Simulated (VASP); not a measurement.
Input of a VASP 6.6.1 run:

Contents of INCAR:

```
ALGO = Normal
EDIFF = 1E-7
ENCUT = 520
GGA = PE
ISIF = 2
ISMEAR = 0
LASPH = T
LCHARG = F
LREAL = F
LWAVE = F
NBANDS = 29
NELM = 60
PREC = Accurate
SIGMA = 0.1
```

KPOINTS

```
k-points
0
Gamma
  6 6 6
```

File POSCAR:

```
Sc2AlN3
1.0
   -2.1150227738      2.1150227738      4.2227381567
    2.1150227738     -2.1150227738      4.2227381567
    2.1150227738      2.1150227738     -4.2227381567
Sc Al N
2 1 3
Direct
    0.7500000000      0.2500000000      0.5000000000
    0.2500000000      0.7500000000      0.5000000000
    0.5000000000      0.5000000000      0.0000000000
    0.5000000000      0.0000000000      0.5000000000
    0.0000000000      0.5000000000      0.5000000000
    0.0000000000      0.0000000000      0.0000000000
```

Potentials or basis: VASP PAW PBE potentials, release 64 (Sc_sv, Al, N).

The run is started by

```console
$ cat potpaw_PBE.64/Sc_sv/POTCAR potpaw_PBE.64/Al/POTCAR potpaw_PBE.64/N/POTCAR > POTCAR
$ mpirun -np 1 vasp_std > vasp.out
```

Q: Estimate the pressure.

A: 0.3 GPa.

Q: Estimate the band gap on the k mesh.

A: Zero (bands 20 and 21 overlap by 1.26 eV).

Stress tensor (GPa, compression positive):
```
-0.07  0.00  0.00
 0.00 -0.07  0.00
 0.00  0.00  1.11
```

Run time: a run of the PBE single point behind this (6 atoms in its input) took 89 s (wall time) on one MPI rank of Intel Xeon Platinum 8488C (Sapphire Rapids). The host was shared, so the time is rough.
